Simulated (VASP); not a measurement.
Input of a VASP 6.6.1 run:

Contents of POSCAR:

```
Tl
1.0
   -1.8843714245      1.8843714245      1.8843714245
    1.8843714245     -1.8843714245      1.8843714245
    1.8843714245      1.8843714245     -1.8843714245
Tl
1
Direct
    0.0000000000      0.0000000000      0.0000000000
```

Contents of INCAR.step1:

```
ALGO     = Normal         # electronic algorithm
EDIFF    = 1E-4           # SCF threshold, eV
ENCUT    = 520            # plane-wave cutoff, eV
GGA      = PE             # functional
ISMEAR   = -1             # smearing method
LASPH    = True           # aspherical terms in the spheres
LCHARG   = False          # write CHGCAR
LREAL    = False          # projectors in reciprocal space
LWAVE    = True           # write WAVECAR
NBANDS   = 12             # bands
NELM     = 80             # most SCF steps
PREC     = Accurate       # precision mode
SIGMA    = 0.05           # smearing width, eV
```

The input INCAR.step2:

```
ALGO     = Normal         # electronic algorithm
EDIFF    = 1E-7           # SCF threshold, eV
ENCUT    = 520            # plane-wave cutoff, eV
ISIF     = 2              # what is computed and relaxed
ISMEAR   = -1             # smearing method
ISTART   = 1            
LASPH    = True           # aspherical terms in the spheres
LCHARG   = False          # write CHGCAR
LMIXTAU  = True         
LREAL    = False          # projectors in reciprocal space
LWAVE    = False          # write WAVECAR
METAGGA  = R2SCAN         # meta-GGA
NBANDS   = 12             # bands
NELM     = 80             # most SCF steps
PREC     = Accurate       # precision mode
SIGMA    = 0.05           # smearing width, eV
```

File KPOINTS:

```
k-points
0
Gamma
  10 10 10
```

Potentials or basis: VASP PAW PBE potentials, release 64 (Tl_d).

Command:

```console
$ cat potpaw_PBE.64/Tl_d/POTCAR > POTCAR
$ cp INCAR.step1 INCAR
$ mpirun -np 1 vasp_std > vasp.out
$ cp INCAR.step2 INCAR
$ mpirun -np 1 vasp_std > vasp.out
```

Problem. Estimate the pressure.

Solution. 5.0 GPa.

Problem. Estimate the band gap on the k mesh.

Solution. Zero (an odd number of electrons rules out a gap without spin polarisation).

Caveat: the cell stands under pressure; the PAW data sets were made with another functional, which shifts forces and pressure a little; spin-orbit coupling is left out, which moves the levels of the heavy elements.

Time and hardware: the r2SCAN single point behind this needed 18 s of wall time on one MPI rank of Intel Xeon 6975P-C (Granite Rapids). The host was shared with other jobs, which can slow a run.
